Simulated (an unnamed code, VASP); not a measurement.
# Two plane-wave programs on ScI2Cl

The input INCAR:

```
ALGO = Normal ; EDIFF = 1E-6
EDIFFG = -0.01 ; ENCUT = 600
GGA = PE ; IBRION = 2
ISIF = 3 ; ISMEAR = 0
LASPH = True ; LCHARG = False
LREAL = False ; LWAVE = False
NELM = 60 ; NSW = 100
PREC = Accurate ; SIGMA = 0.1
```

KPOINTS

```
k-points
0
Gamma
  12 12 4
```

Contents of POSCAR:

```
ScI2Cl
1.0
    4.3591027538      0.0000000000      0.0000000000
   -2.1795513769      3.7750937225      0.0000000000
    0.0000000000      0.0000000000     10.9248811259
Sc I Cl
1 2 1
Direct
    0.0000000000      0.0000000000      0.5000000000
    0.0000000000      0.0000000000      0.2583915512
    0.0000000000      0.0000000000      0.7416084488
    0.0000000000      0.0000000000      0.0000000000
```

Input for the unnamed code:

```yaml
crystal:
  lattice:
    - [4.3591027538, 0.0, 0.0]
    - [-2.1795513769, 3.7750937225, 0.0]
    - [0.0, 0.0, 10.9248811259]
  atoms:
    - { symbol: Sc, position: [0.0, 0.0, 0.5] }
    - { symbol: I, position: [0.0, 0.0, 0.2583915512] }
    - { symbol: I, position: [0.0, 0.0, 0.7416084488] }
    - { symbol: Cl, position: [0.0, 0.0, 0.0] }
basis:
  ecutwfc: 420
kpoints:
  mp_grid: { grid: [12, 12, 4] }
hamiltonian:
  xc: pbe
scf:
  occupations: { method: gaussian, width: 0.1 }
output:
  forces: true
  stress: true
  eigenvalues: true
relax:
  adjacent_minimum: "off"
  f_tol: 0.01
  max_steps: 80
  cell: { stress_tol: 0.05 }
```

Alike in both runs: task relaxation of cell and atoms; functional PBE; k mesh 12 × 12 × 4; occupations gaussian, width 0.1 eV; no spin polarisation.

|  | VASP | unnamed code |
| --- | --- | --- |
| version | VASP 6.6.1 | unnamed code |
| potentials or method | VASP PAW PBE potentials, release 64 (Sc_sv, I, Cl) | scalar-relativistic, plane waves, PAW |
| plane-wave cutoff (eV) | 600 | 420 |
| valence electrons in the cell | 32 | 52 |

|  | VASP | unnamed code | unnamed code less VASP |
| --- | --- | --- | --- |
| gap on the k mesh at the Fermi level, each at its own relaxed structure (eV) | none | none | - |
| relaxed volume (Å³/atom) | 44.36 | 44.75 | +0.382 |
| relaxed length of the cell vector where the two differ most in proportion (Å) | 4.316 | 4.332 | +0.0169 |

A gap of «none» marks a metal or a gap that the smearing closes. VASP's potentials hold 32 valence electrons a cell and the unnamed code's 52, so a difference there can come from the potentials and not from the codes.

Neither program's run includes spin-orbit coupling.

Run times:

|  | unnamed code | VASP |
| --- | --- | --- |
| wall time | 84 s | not given |
| run on | 1 thread | 1 core |
| processor | Arm Neoverse V1 | Intel Xeon 6975P-C (Granite Rapids) |
| launch command | `dft run input.yaml --threads 1 --pin off --max-ram 2048MiB --backend cpu --events-out ev --progress --plain --runs-dir out` | `mpirun -np 1 vasp_std > vasp.out` |

Each run was timed once on a shared host, so it is rough. The unnamed code's time covers its whole relaxation, of 4 steps. The unnamed code was a development build.
